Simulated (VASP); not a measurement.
Write the native input for VASP 6.6.1 that does the following.

```
Task                   : single point
Functional             : r2SCAN
Potentials or basis    : VASP PAW PBE potentials, release 64 (Al, Ga_d, N)
Cutoff                 : 520 eV
k mesh                 : 8 × 8 × 6
Occupations            : gaussian, width 0.05 eV
Spin                   : no spin polarisation
Dipole correction      : no
Further INCAR settings : ALGO = Normal; EDIFF = 1e-06; NBANDS = 21
```

The system is AlGaN2.

```
Al Ga N
1.0
     2.98160    0.00000    0.00000
     0.00000    2.98160    0.00000
     0.00000    0.00000    4.64347
Al Ga N
1 1 2
Direct
  0.50000 0.50000 0.50000
  0.00000 0.00000 0.00000
  0.50000 0.00000 0.73908
  0.00000 0.50000 0.26092
```

This cell differs from its parent crystal: strain -0.050 along x and y, +0.050 along z.

The input as run:

POSCAR

```
AlGaN2
1.0
    2.9816000990      0.0000000000      0.0000000000
    0.0000000000      2.9816000990      0.0000000000
    0.0000000000      0.0000000000      4.6434745640
Al Ga N
1 1 2
Direct
    0.5000000000      0.5000000000      0.5000000000
    0.0000000000      0.0000000000      0.0000000000
    0.5000000000      0.0000000000      0.7390831705
    0.0000000000      0.5000000000      0.2609168295
```

INCAR.step1

```
SYSTEM = AlGaN2
ALGO     = Normal         ! electronic algorithm
EDIFF    = 1E-4           ! SCF threshold, eV
ENCUT    = 520            ! plane-wave cutoff, eV
GGA      = PE             ! functional
ISMEAR   = 0              ! smearing method
LASPH    = .True.         ! aspherical terms in the spheres
LCHARG   = .False.        ! write CHGCAR
LREAL    = .False.        ! projectors in reciprocal space
LWAVE    = .True.         ! write WAVECAR
NBANDS   = 21             ! bands
NELM     = 100            ! most SCF steps
PREC     = Accurate       ! precision mode
SIGMA    = 0.05           ! smearing width, eV
```

INCAR.step2

```
SYSTEM = AlGaN2
ALGO     = Normal         ! electronic algorithm
EDIFF    = 1E-6           ! SCF threshold, eV
ENCUT    = 520            ! plane-wave cutoff, eV
ISIF     = 2              ! what is computed and relaxed
ISMEAR   = 0              ! smearing method
ISTART   = 1            
LASPH    = .True.         ! aspherical terms in the spheres
LCHARG   = .False.        ! write CHGCAR
LMIXTAU  = .True.       
LREAL    = .False.        ! projectors in reciprocal space
LWAVE    = .False.        ! write WAVECAR
METAGGA  = R2SCAN         ! meta-GGA
NBANDS   = 21             ! bands
NELM     = 100            ! most SCF steps
PREC     = Accurate       ! precision mode
SIGMA    = 0.05           ! smearing width, eV
```

KPOINTS

```
k-points
0
Gamma
  8 8 6
  0 0 0
```

Potentials or basis: VASP PAW PBE potentials, release 64 (Al, Ga_d, N).

Run with:

```bash
$ cat potpaw_PBE.64/Al/POTCAR potpaw_PBE.64/Ga_d/POTCAR potpaw_PBE.64/N/POTCAR > POTCAR
$ cp INCAR.step1 INCAR
$ mpirun -np 1 vasp_std > vasp.out
$ cp INCAR.step2 INCAR
$ mpirun -np 1 vasp_std > vasp.out
```

It gave:

```json
{
  "Pressure": "12.0 GPa",
  "Largest force": "0.058 eV/Å",
  "Band gap on the k mesh": "3.53 eV (least direct gap 3.57 eV)"
}
```

Caveat: the cell differs from its parent crystal (strain -0.050 along x and y, +0.050 along z); the stress differs along the axes, from 0 to 18 GPa; the PAW data sets were made with another functional, which shifts forces and pressure a little.

It took 2 min on 1 thread of Intel Xeon 8481C, on a shared host, peak memory 0.2 GiB.
